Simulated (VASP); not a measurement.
# B33N32 (a cell with a defect) in VASP: further runs

B33N32 (a cell with a defect) is run at these levels: PBEsol; tasks: single point.

All numbers are computed with VASP 6.6.1; they aren't measurements. Logs are shortened: lines on timing, memory, paths and dates and some standing lists are left out, and cuts for length are marked.

### Step 1. The cell of the first run

The cell holds a defect, 65 atoms: a = 7.212 Å, b = 7.212 Å, c = 7.212 Å, α = 90.00°, β = 90.00°, γ = 90.00°.

### Step 2. Single point, PBEsol

The input, INCAR:

```
ALGO     = Normal         # electronic algorithm
EDIFF    = 1E-6           # SCF threshold, eV
ENCUT    = 520            # plane-wave cutoff, eV
GGA      = PS             # functional
ISIF     = 2              # what is computed and relaxed
ISMEAR   = -1             # smearing method
ISYM     = 0            
LASPH    = True           # aspherical terms in the spheres
LCHARG   = True           # write CHGCAR
LELF     = True           # ELF
LREAL    = Auto         
LVHAR    = True         
LWAVE    = False          # write WAVECAR
NBANDS   = 168            # bands
NELECT   = 260.0        
NELM     = 100            # most SCF steps
PREC     = Accurate       # precision mode
SIGMA    = 0.05           # smearing width, eV
```

The input, KPOINTS:

```
Automatic mesh
0
Gamma
  1 1 1
  0.25 0.25 0.25
```

The input, POSCAR:

```
B33N32
1.0
    7.2115910000      0.0000000000      0.0000000000
    0.0000000000      7.2115910000      0.0000000000
    0.0000000000      0.0000000000      7.2115910000
B N
33 32
Direct
    0.0003890000      0.9995290000      0.9994170000
    0.0002410000      0.9990960000      0.4989530000
    0.0002360000      0.4990610000      0.9989810000
    0.9991360000      0.4998390000      0.4997350000
    0.5048110000      0.0023640000      0.0022500000
    0.4993460000      0.0006770000      0.4987140000
    0.4993440000      0.4988260000      0.0005730000
    0.3997870000      0.4646310000      0.4644490000
    0.2523780000      0.2500550000      0.0020490000
    0.2396480000      0.2438680000      0.5030540000
    0.2508970000      0.7506640000      0.9984790000
    0.2426430000      0.7559500000      0.4986660000
    0.7471430000      0.2443960000      0.0006690000
    0.7638650000      0.2421310000      0.4989070000
    0.7498560000      0.7500200000      0.0005160000
    0.7599700000      0.7576940000      0.4983670000
    0.2523760000      0.0021620000      0.2499470000
    0.2509010000      0.9985940000      0.7505490000
    0.2396180000      0.5031790000      0.2437300000
    0.2426540000      0.4987770000      0.7558360000
    0.7471390000      0.0007730000      0.2442870000
    0.7498610000      0.0006210000      0.7499160000
    0.7638510000      0.4990000000      0.2420420000
    0.7599780000      0.4984710000      0.7575950000
    0.9974310000      0.2476680000      0.2475660000
    0.0018690000      0.2467390000      0.7529650000
    0.0018600000      0.7530780000      0.2466280000
    0.9997880000      0.7510780000      0.7509710000
    0.4624770000      0.3048890000      0.3047730000
    0.4952770000      0.2508310000      0.7501630000
    0.4952540000      0.7502710000      0.2507220000
    0.5025590000      0.7485190000      0.7484140000
    0.5935880000      0.5020750000      0.5019350000
    0.1265250000      0.1249100000      0.1248000000
    0.1201960000      0.1188420000      0.6276090000
    0.1201790000      0.6277210000      0.1187180000
    0.1220390000      0.6268110000      0.6267080000
    0.6340570000      0.1166550000      0.1165460000
    0.6250780000      0.1272330000      0.6233990000
    0.6250670000      0.6235040000      0.1271380000
    0.6514750000      0.6342890000      0.6342120000
    0.3710940000      0.3812840000      0.1237640000
    0.3462400000      0.3637620000      0.6394730000
    0.3761890000      0.8762920000      0.1240130000
    0.3765250000      0.8733580000      0.6244800000
    0.8788280000      0.3738420000      0.1186170000
    0.8809820000      0.3726020000      0.6292870000
    0.8766690000      0.8737120000      0.1239010000
    0.8778930000      0.8785910000      0.6247440000
    0.3711020000      0.1238770000      0.3811750000
    0.3761940000      0.1241300000      0.8761720000
    0.3461830000      0.6396050000      0.3636190000
    0.3765200000      0.6245890000      0.8732540000
    0.8788320000      0.1187170000      0.3737380000
    0.8766770000      0.1240130000      0.8736030000
    0.8809760000      0.6293920000      0.3724970000
    0.8778920000      0.6248490000      0.8784870000
    0.1135580000      0.3733900000      0.3732790000
    0.1229480000      0.3744300000      0.8798410000
    0.1229410000      0.8799590000      0.3743270000
    0.1263690000      0.8750070000      0.8748950000
    0.6665690000      0.3694670000      0.3694020000
    0.6244630000      0.3758270000      0.8738340000
    0.6244580000      0.8739330000      0.3757200000
    0.6255670000      0.8729390000      0.8728300000
```

Potentials or basis: VASP PAW PBE potentials, release 64 (B, N).

Run with:

```bash
$ cat potpaw_PBE.64/B/POTCAR potpaw_PBE.64/N/POTCAR > POTCAR
$ mpirun -np 1 vasp_std > vasp.out
```

OUTCAR:

```text
EDIFF = 1E-6
   ENCUT = 520
   GGA = PS
   ISIF = 2
   ISMEAR = -1
   ISYM = 0
   LASPH = True
   LREAL = Auto
   NELECT = 260.0
   NELM = 100
   PREC = Accurate

 ion  position               nearest neighbor table
   1  0.000  1.000  0.999-  55 1.56  48 1.56  61 1.56  34 1.57
   2  0.000  0.999  0.499-  54 1.53  60 1.53  35 1.53  49 1.54
   3  0.000  0.499  0.999-  46 1.53  59 1.53  36 1.53  57 1.54
   4  0.999  0.500  0.500-  58 1.53  47 1.56  56 1.56  37 1.57
   5  0.505  0.002  0.002-  38 1.49  44 1.57  51 1.57  65 1.58
   6  0.499  0.001  0.499-  50 1.54  64 1.56  45 1.57  39 1.57
   7  0.499  0.499  0.001-  42 1.54  63 1.56  53 1.57  40 1.57
   8  0.400  0.465  0.464-  33 1.45  52 1.51  43 1.51  29 1.69  19 1.99  10 1.99
   9  0.252  0.250  0.002-  42 1.55  34 1.56  51 1.56  59 1.57
  10  0.240  0.244  0.503-  43 1.52  35 1.54  50 1.56  58 1.60   8 1.99
  11  0.251  0.751  0.998-  61 1.55  36 1.56  44 1.57  53 1.57
  12  0.243  0.756  0.499-  52 1.49  60 1.53  45 1.57  37 1.57
  13  0.747  0.244  0.001-  38 1.49  55 1.57  46 1.58  63 1.59
  14  0.764  0.242  0.499-  62 1.49  54 1.51  47 1.58  39 1.58
  15  0.750  0.750  0.001-  48 1.56  65 1.56  57 1.56  40 1.57
  16  0.760  0.758  0.498-  49 1.52  41 1.54  64 1.56  56 1.56
  17  0.252  0.002  0.250-  50 1.55  34 1.56  44 1.56  60 1.57
  18  0.251  0.999  0.751-  61 1.55  35 1.56  51 1.57  45 1.57
  19  0.240  0.503  0.244-  52 1.52  36 1.54  42 1.56  58 1.60   8 1.99
  20  0.243  0.499  0.756-  43 1.49  59 1.53  53 1.57  37 1.57
  21  0.747  0.001  0.244-  38 1.49  48 1.57  54 1.58  64 1.59
  22  0.750  0.001  0.750-  55 1.56  65 1.56  49 1.56  39 1.57
  23  0.764  0.499  0.242-  62 1.49  46 1.51  56 1.58  40 1.58
  24  0.760  0.498  0.758-  57 1.52  41 1.54  63 1.56  47 1.56
  25  0.997  0.248  0.248-  58 1.53  54 1.56  46 1.56  34 1.56
  26  0.002  0.247  0.753-  55 1.53  47 1.54  35 1.55  59 1.56
  27  0.002  0.753  0.247-  48 1.53  56 1.54  36 1.55  60 1.56
  28  1.000  0.751  0.751-  37 1.54  61 1.56  49 1.56  57 1.56
  29  0.462  0.305  0.305-  42 1.56  50 1.56  62 1.61   8 1.69
  30  0.495  0.251  0.750-  51 1.55  43 1.57  63 1.57  39 1.58
  31  0.495  0.750  0.251-  44 1.55  52 1.57  64 1.57  40 1.58
  32  0.503  0.749  0.748-  65 1.55  45 1.56  53 1.56  41 1.58
  33  0.594  0.502  0.502-  41 1.41   8 1.45  62 1.45
  34  0.127  0.125  0.125-  17 1.56   9 1.56  25 1.56   1 1.57
  35  0.120  0.119  0.628-   2 1.53  10 1.54  26 1.55  18 1.56
  36  0.120  0.628  0.119-   3 1.53  19 1.54  27 1.55  11 1.56
  37  0.122  0.627  0.627-  28 1.54   4 1.57  20 1.57  12 1.57
  38  0.634  0.117  0.117-  13 1.49  21 1.49   5 1.49
  39  0.625  0.127  0.623-   6 1.57  22 1.57  14 1.58  30 1.58
  40  0.625  0.624  0.127-   7 1.57  15 1.57  23 1.58  31 1.58
  41  0.651  0.634  0.634-  33 1.41  24 1.54  16 1.54  32 1.58
  42  0.371  0.381  0.124-   7 1.54   9 1.55  19 1.56  29 1.56
  43  0.346  0.364  0.639-  20 1.49   8 1.51  10 1.52  30 1.57
  44  0.376  0.876  0.124-  31 1.55  17 1.56  11 1.57   5 1.57
[... 19 lines left out ...]
  64  0.624  0.874  0.376-   6 1.56  16 1.56  31 1.57  21 1.59
  65  0.626  0.873  0.873-  32 1.55  22 1.56  15 1.56   5 1.58

IMPORTANT INFORMATION: All symmetrisations will be switched off!
NOSYMM: (Re-)initialisation of all symmetry stuff for point group C_1.

----------------------------------------------------------------------------------------

                                     Primitive cell

  volume of cell :     375.0535

  direct lattice vectors                    reciprocal lattice vectors
     7.211591000  0.000000000  0.000000000     0.138665656  0.000000000  0.000000000
     0.000000000  7.211591000  0.000000000     0.000000000  0.138665656  0.000000000
     0.000000000  0.000000000  7.211591000     0.000000000  0.000000000  0.138665656

  length of vectors
     7.211591000  7.211591000  7.211591000     0.138665656  0.138665656  0.138665656

  position of ions in fractional coordinates (direct lattice)
     0.000389000  0.999529000  0.999417000
     0.000241000  0.999096000  0.498953000
     0.000236000  0.499061000  0.998981000
     0.999136000  0.499839000  0.499735000
     0.504811000  0.002364000  0.002250000
[... 151 lines left out ...]
 ===========================================

 Found      4 irreducible k-points:

 Following reciprocal coordinates:
            Coordinates               Weight
  0.250000  0.250000  0.250000      2.000000
 -0.250000  0.250000  0.250000      2.000000
 -0.250000 -0.250000  0.250000      2.000000
  0.250000 -0.250000  0.250000      2.000000
   k-points           NKPTS =      4   k-points in BZ     NKDIM =      4   number of bands    NBANDS=    168
   number of dos      NEDOS =    301   number of ions     NIONS =     65
   total plane-waves  NPLWV = 157464
   dimension x,y,z NGX =    54 NGY =   54 NGZ =   54
   dimension x,y,z NGXF=   108 NGYF=  108 NGZF=  108
   ions per type =              33  32
   NGX,Y,Z   is equivalent  to a cutoff of  12.45, 12.45, 12.45 a.u.
   NGXF,Y,Z  is equivalent  to a cutoff of  24.90, 24.90, 24.90 a.u.
 SYSTEM =  unknown system
   PREC   = accura    normal or accurate (medium, high low for compatibility)
   ISTART =      0    job   : 0-new  1-cont  2-samecut
   ICHARG =      2    charge: 1-file 2-atom 10-const
   ISPIN  =      1    spin polarized calculation?
   LNONCOLLINEAR =      F non collinear calculations
   LSORBIT =      F    spin-orbit coupling
   LASPH  =      T    aspherical Exc in radial PAW
   ENCUT  =  520.0 eV  38.22 Ry    6.18 a.u.  13.41 13.41 13.41*2*pi/ulx,y,z
   NELM   =    100;   NELMIN=  2; NELMDL= -5     # of ELM steps
   EDIFF  = 0.1E-05   stopping-criterion for ELM
   LREAL  =      T    real-space projection
   EDIFFG = 0.1E-04   stopping-criterion for IOM
   NSW    =      0    number of steps for IOM
   IBRION =     -1    ionic relax: 0-MD 1-quasi-New 2-CG
   NFREE  =      0    steps in history (QN), initial steepest desc. (CG)
   ISIF   =      2    stress and relaxation
   ISYM   =      0    0-nonsym 1-usesym 2-fastsym
   POTIM  = 0.5000    time-step for ionic-motion
   TEBEG  =    0.0;   TEEND  =   0.0 temperature during run
   PSTRESS=    0.0 pullay stress
   NELECT =     260.0000    total number of electrons
   NUPDOWN=      -1.0000    fix difference up-down
   EMIN   =  10.00;   EMAX   =-10.00  energy-range for DOS
   EFERMI =   0.00;   METHOD = LEGACY
   ISMEAR =    -1;   SIGMA  =   0.05  broadening in eV -4-tet -1-fermi 0-gaus
   EFERMI_NEDOS =   21; number of points for ismear=-14 and -15
   IALGO  =     38    algorithm
   IMIX   =      4    mixing-type and parameters
     AMIX     =   0.40;   BMIX     =  1.00
     AMIX_MAG =   1.60;   BMIX_MAG =  1.00
  volume/ion in A,a.u.               =       5.77        38.94
  Fermi-wavevector in a.u.,A,eV,Ry     =   1.448888  2.738002 28.562396  2.099277
  Thomas-Fermi vector in A             =   2.566678
   LORBIT       =      0    0 simple, 1 ext, 2 COOP (PROOUT), +10 PAW based schemes
   GGA     = PS    functional components
   LHFCALC =     F    Hartree Fock is set to
   AEXX    =    0.0000 exact exchange contribution
   IVDW    =     0    specifies the selected vdW correction
   LEPSILON=     F    determine dielectric tensor
   LRPA    =     F    only Hartree local field effects (RPA)
 non-spin polarized calculation
  energy-cutoff  :      520.00
  volume of cell :      375.05
 maximum number of plane-waves:     10107
 NGX is ok and might be reduce to    54

 number of electron     260.0000020 magnetization

 Free energy of the ion-electron system (eV)
  ---------------------------------------------------
  ext. energy  EPLUGINS =         0.00000000
  ---------------------------------------------------
  free energy    TOTEN  =      -571.64369500 eV

  energy without entropy =     -571.64369495  energy(sigma->0) =     -571.64369498

 E-fermi :  10.8270     XC(G=0): -13.1381

 val. band max:        9.9753541125   @ k =   0.2500   0.2500   0.2500
 cond. band min:      11.7133369072   @ k =   0.2500   0.2500   0.2500
 fundamental gap:      1.7379827947
 Fermi energy:        10.8270262230

 k-point     1 :       0.2500    0.2500    0.2500
  band No.  band energies     occupation
      1     -12.6088      2.00000
      2     -11.6319      2.00000
      3     -11.6129      2.00000
      4     -11.5341      2.00000
      5     -10.6772      2.00000
      6     -10.6393      2.00000
[... 569 lines left out ...]
    141      15.6417      0.00000
    142      15.7062      0.00000
 [bands above 142 left out]

------------------------ aborting loop because EDIFF is reached ----------------------------------------

  FORCE on cell =-STRESS in cart. coord.  units (eV):
  Direction    XX          YY          ZZ          XY          YZ          ZX
  --------------------------------------------------------------------------------------
  -------------------------------------------------------------------------------------
  Total       63.4279109     36.2288583     36.2363407     -3.2673395      1.1592260     -3.2191346
  in kB      270.9553469    154.7647200    154.7966838    -13.9576266      4.9520548    -13.7517022
  external PRESSURE =     193.5055836 kB  Pullay stress =       0.0000000 kB

 VOLUME and BASIS-vectors are now :
 -----------------------------------------------------------------------------
  energy-cutoff  :      520.00
  volume of cell :      375.05
      direct lattice vectors                 reciprocal lattice vectors
     7.211591000  0.000000000  0.000000000     0.138665656  0.000000000  0.000000000
     0.000000000  7.211591000  0.000000000     0.000000000  0.138665656  0.000000000
     0.000000000  0.000000000  7.211591000     0.000000000  0.000000000  0.138665656

 POSITION                                       TOTAL-FORCE (eV/Angst)
 -----------------------------------------------------------------------------------
      0.00281      7.20819      7.20739         0.055793      0.051308      0.051486
      0.00174      7.20507      3.59824         0.054219      0.036839      0.072334
      0.00170      3.59902      7.20424         0.054158      0.071352      0.037563
      7.20536      3.60463      3.60388         0.048987      0.053797      0.053906
      3.64049      0.01705      0.01623         0.042256      0.048175      0.048492
      3.60108      0.00488      3.59652         0.061818      0.056964      0.056620
[... 57 lines left out ...]
      4.50334      6.30245      2.70954        -0.054461     -0.070607     -0.067736
      4.51133      6.29528      6.29449        -0.039899     -0.040082     -0.039046
 -----------------------------------------------------------------------------------
    total drift:                                0.003381      0.003397      0.001163

  FREE ENERGIE OF THE ION-ELECTRON SYSTEM (eV)
  ---------------------------------------------------
  free  energy   TOTEN  =      -571.6436950003 eV

  energy  without entropy=     -571.6436949504  energy(sigma->0) =     -571.64369498
```

Wall time 9 min (1 thread of Intel Xeon Platinum 8375C at 2.90GHz (Ice Lake), shared host); peak memory 0.47 GiB.

Results:

| Quantity | Value |
| --- | --- |
| Free energy | -571.6437 eV |
| Largest force | 0.176 eV/Å |

Forces on the atoms (eV/Å):
```
B    0.056  0.051  0.051
B    0.054  0.037  0.072
B    0.054  0.071  0.038
B    0.049  0.054  0.054
B    0.042  0.048  0.048
B    0.062  0.057  0.057
B    0.061  0.056  0.056
B   -0.174 -0.018 -0.014
B    0.072  0.043  0.039
B    0.000  0.018  0.062
B    0.066  0.069  0.045
B    0.057  0.088  0.058
B    0.060  0.084  0.049
B    0.050  0.042  0.081
B    0.052  0.049  0.043
B    0.067  0.072  0.013
B    0.072  0.039  0.043
B    0.066  0.045  0.069
B    0.000  0.061  0.019
B    0.058  0.058  0.088
B    0.061  0.049  0.084
B    0.052  0.043  0.049
B    0.049  0.081  0.041
B    0.067  0.012  0.072
B    0.049  0.050  0.049
B    0.057  0.051  0.068
B    0.057  0.068  0.051
B    0.044  0.048  0.048
B    0.065 -0.011 -0.011
B    0.050  0.063  0.033
B    0.050  0.034  0.061
B    0.045  0.051  0.051
B    0.138 -0.041 -0.037
N   -0.055 -0.062 -0.062
N   -0.063 -0.022 -0.115
N   -0.063 -0.115 -0.022
N   -0.066 -0.043 -0.044
N   -0.101 -0.056 -0.055
N   -0.043 -0.053 -0.045
N   -0.043 -0.046 -0.053
N   -0.145 -0.058 -0.061
N   -0.063 -0.121 -0.029
N    0.019  0.027  0.030
N   -0.076 -0.050 -0.053
N   -0.054 -0.051 -0.062
N   -0.086 -0.078 -0.077
N   -0.039 -0.052 -0.053
N   -0.053 -0.040 -0.042
N   -0.043 -0.060 -0.018
N   -0.064 -0.028 -0.122
N   -0.076 -0.054 -0.049
N    0.019  0.032  0.025
N   -0.053 -0.061 -0.051
N   -0.086 -0.078 -0.078
N   -0.054 -0.043 -0.040
N   -0.039 -0.054 -0.052
N   -0.042 -0.018 -0.059
N    0.006 -0.080 -0.081
N   -0.045 -0.053 -0.055
N   -0.045 -0.056 -0.054
N   -0.042 -0.044 -0.044
N    0.037  0.072  0.068
N   -0.053 -0.068 -0.070
N   -0.054 -0.071 -0.068
N   -0.040 -0.040 -0.039
```

Levels at points of the mesh, in eV from the Fermi level:
```
           k point  band 127  band 128  band 129  band 130  band 131  band 132  band 133  band 134
(0.25, 0.25, 0.25)     -3.75     -2.67     -1.55     -0.85      0.89      2.10      2.57      2.86
```

Caveat: the cell carries a net charge on a neutralising background, which shifts energy and pressure; the cell is charged against a uniform background, so pressure and absolute levels hang on convention; the PAW data sets were made with another functional, which shifts forces and pressure a little.

### Step 3. Single point, PBEsol

INCAR is that of step 2.

KPOINTS is that of step 2.

POSCAR is that of step 2.

Potentials or basis: VASP PAW PBE potentials, release 64 (B, N).

Run with:

```bash
$ cat potpaw_PBE.64/B/POTCAR potpaw_PBE.64/N/POTCAR > POTCAR
$ mpirun -np 1 vasp_std > vasp.out
```

Wall time 13 min (1 thread of Oxide Virtual Turin-like, shared host); peak memory 0.44 GiB.

Results (log left out):

```
Free energy   : -571.6437 eV
Largest force : 0.176 eV/Å
```

Forces on the atoms (eV/Å):
```
B    0.056  0.051  0.051
B    0.054  0.037  0.072
B    0.054  0.071  0.038
B    0.049  0.054  0.054
B    0.042  0.048  0.048
B    0.062  0.057  0.057
B    0.061  0.056  0.056
B   -0.174 -0.018 -0.014
B    0.072  0.043  0.039
B    0.000  0.018  0.062
B    0.066  0.069  0.045
B    0.057  0.088  0.058
B    0.060  0.084  0.049
B    0.050  0.042  0.081
B    0.052  0.049  0.043
B    0.067  0.072  0.013
B    0.072  0.039  0.043
B    0.066  0.045  0.069
B    0.000  0.061  0.019
B    0.058  0.058  0.088
B    0.061  0.049  0.084
B    0.052  0.043  0.049
B    0.049  0.081  0.041
B    0.067  0.012  0.072
B    0.049  0.050  0.049
B    0.057  0.051  0.068
B    0.057  0.068  0.051
B    0.044  0.048  0.048
B    0.065 -0.011 -0.011
B    0.050  0.063  0.033
B    0.050  0.034  0.061
B    0.045  0.051  0.051
B    0.138 -0.041 -0.037
N   -0.055 -0.062 -0.062
N   -0.063 -0.022 -0.115
N   -0.063 -0.115 -0.022
N   -0.066 -0.043 -0.044
N   -0.101 -0.056 -0.055
N   -0.043 -0.053 -0.045
N   -0.043 -0.046 -0.053
N   -0.145 -0.058 -0.061
N   -0.063 -0.121 -0.029
N    0.019  0.027  0.030
N   -0.076 -0.050 -0.053
N   -0.054 -0.051 -0.062
N   -0.086 -0.078 -0.077
N   -0.039 -0.052 -0.053
N   -0.053 -0.040 -0.042
N   -0.043 -0.060 -0.018
N   -0.064 -0.028 -0.122
N   -0.076 -0.054 -0.049
N    0.019  0.032  0.025
N   -0.053 -0.061 -0.051
N   -0.086 -0.078 -0.078
N   -0.054 -0.043 -0.040
N   -0.039 -0.054 -0.052
N   -0.042 -0.018 -0.059
N    0.006 -0.080 -0.081
N   -0.045 -0.053 -0.055
N   -0.045 -0.056 -0.054
N   -0.042 -0.044 -0.044
N    0.037  0.072  0.068
N   -0.053 -0.068 -0.070
N   -0.054 -0.071 -0.068
N   -0.040 -0.040 -0.039
```

Levels at points of the mesh, in eV from the Fermi level:
| k point | band 127 | band 128 | band 129 | band 130 | band 131 | band 132 | band 133 | band 134 |
| --- | --- | --- | --- | --- | --- | --- | --- | --- |
| (0.25, 0.25, 0.25) | -3.75 | -2.67 | -1.55 | -0.85 | 0.89 | 2.10 | 2.57 | 2.86 |

Caveat: the cell carries a net charge on a neutralising background, which shifts energy and pressure; the cell is charged against a uniform background, so pressure and absolute levels hang on convention; the PAW data sets were made with another functional, which shifts forces and pressure a little.
